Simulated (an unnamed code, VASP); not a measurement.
**Two plane-wave programs on MgO**

Contents of INCAR:

```
PREC = Accurate
ENCUT = 520
EDIFF = 1E-6
ISMEAR = 0
SIGMA = 0.02
LREAL = False
LASPH = True
NELM = 120
ALGO = Normal
ISIF = 2
LWAVE = False
LCHARG = False
LDIPOL = True
IDIPOL = 3
DIPOL = 0.5 0.5 0.500
GGA = CA
NBANDS = 11
GGA_COMPAT = False
NELMDL = -8
```

File KPOINTS:

```
Automatic mesh
0
Gamma
  9 9 1
```

Contents of POSCAR:

```
MgO
1.0
    3.1240000000      0.0000000000      0.0000000000
   -1.5620000000      2.7054633614      0.0000000000
    0.0000000000      0.0000000000     28.0000000000
Mg O
1 1
Direct
    0.3333333333      0.6666666667      0.5076607143
    0.6666666667      0.3333333333      0.4923392857
```

Input for the unnamed code:

```yaml
crystal:
  lattice:
    - [3.124, 0.0, 0.0]
    - [-1.562, 2.7054633614, 0.0]
    - [0.0, 0.0, 28.0]
  atoms:
    - { symbol: Mg, position: [0.3333333333, 0.6666666667, 0.5076607143] }
    - { symbol: O, position: [0.6666666667, 0.3333333333, 0.4923392857] }
  periodic: [true, true, false]
basis:
  ecutwfc: 420
kpoints:
  mp_grid: { grid: [9, 9, 1] }
hamiltonian:
  xc: lda
scf:
  occupations: { method: gaussian, width: 0.02 }
output:
  forces: true
  stress: true
  eigenvalues: true
```

Alike in both runs: task single point; functional LDA; k mesh 9 × 9 × 1; occupations gaussian, width 0.02 eV; no spin polarisation.

|  | VASP | unnamed code |
| --- | --- | --- |
| version | VASP 6.6.1 | unnamed code |
| potentials or method | VASP PAW LDA potentials, release 64 (Mg, O), cutoff 520 eV | scalar-relativistic, plane waves, PAW |
| valence electrons in the cell | 8 | 16 |

|  | VASP | unnamed code | unnamed code less VASP |
| --- | --- | --- | --- |
| gap on the k mesh at the Fermi level (eV) | 2.18 | 2.21 | +0.024 |
| least direct gap on the mesh (eV) | 2.18 | 2.21 | +0.024 |
| rms of the force components (eV/Å) | 1.096 | 1.087 | -0.0089 |

LDA's correlation is that of Perdew and Zunger in VASP and of Perdew and Wang (1992) in the unnamed code. Atom by atom the forces differ by 0.009 eV/Å (rms over components). VASP's potentials hold 8 valence electrons a cell and the unnamed code's 16, so a difference there can come from the potentials and not from the codes.

Time and hardware:

- unnamed code: 0.64 s of wall time on 4 threads of an Intel Xeon 6975P-C (Granite Rapids), started by `dft run input.yaml --threads 4 --pin off --max-ram 12288MiB --backend cpu --events-out ev --progress --plain --runs-dir out`.

Each time is that of a single run on a shared host, so it is rough. A run may also have computed things that aren't shown. The unnamed code was a development build.
